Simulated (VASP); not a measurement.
Set up this calculation in VASP 6.6.1, as the native input.

| Property | Result |
| --- | --- |
| Task | single point |
| Functional | PBE |
| Potentials or basis | VASP PAW PBE potentials, release 64 (Tb_3, Ga_d, O), 4f in core |
| Cutoff | 600 eV |
| k mesh | 10 × 10 × 4 |
| Occupations | gaussian, width 0.1 eV |
| Spin | no spin polarisation |
| Dipole correction | no |
| Mended | yes |
| Further INCAR settings | ALGO = Normal; EDIFF = 1e-06; NBANDS = 36 |

The structure of TbGa2O3 lies in POSCAR:

```
TbGa2O3
1.0
    3.2460467888      0.0000000000      0.0000000000
    0.0000000000      3.2460467888      0.0000000000
    0.0000000000      0.0000000000      8.6499165029
Tb Ga O
1 2 3
Direct
    0.5000000000      0.5000000000      0.5000000000
    0.0000000000      0.0000000000      0.1585401765
    0.0000000000      0.0000000000      0.8414598235
    0.5000000000      0.5000000000      0.2280752226
    0.5000000000      0.5000000000      0.7719247774
    0.0000000000      0.0000000000      0.5000000000
```

The input as run:

INCAR

```
SYSTEM = TbGa2O3
  PREC = Accurate
  ENCUT = 600
  EDIFF = 1E-6
  ISMEAR = 0
  SIGMA = 0.1
  LREAL = .False.
  LASPH = .True.
  NELM = 200
  ALGO = Normal
  ISIF = 2
  LWAVE = .False.
  LCHARG = .False.
  GGA = PE
  NBANDS = 36
  GGA_COMPAT = .False.
  LMAXMIX = 6
```

KPOINTS

```
Automatic mesh
0
Gamma
  10 10 4
  0 0 0
```

Potentials or basis: VASP PAW PBE potentials, release 64 (Tb_3, Ga_d, O), 4f in core.

Launch:

```sh
$ cat potpaw_PBE.64/Tb_3/POTCAR potpaw_PBE.64/Ga_d/POTCAR potpaw_PBE.64/O/POTCAR > POTCAR
$ mpirun -np 1 vasp_std > vasp.out
```

Results of the run:

- Pressure: -4.5 GPa
- Largest force: 0.023 eV/Å
- Band gap on the k mesh: zero (an odd number of electrons rules out a gap without spin polarisation)

Caveat: the cell stands under tension; spin-orbit coupling is left out, which moves the levels of the heavy elements; the 4f electrons are frozen in the core, so they carry no moment and show no levels; an odd number of electrons without spin polarisation forces a metal; a magnetic or distorted state may lie lower; the run has no spin polarisation.

Run time: 2.1 min on 1 thread of Intel(R) Xeon(R) 6975P-C (Granite Rapids), with other jobs on the host, peak memory 0.39 GiB.
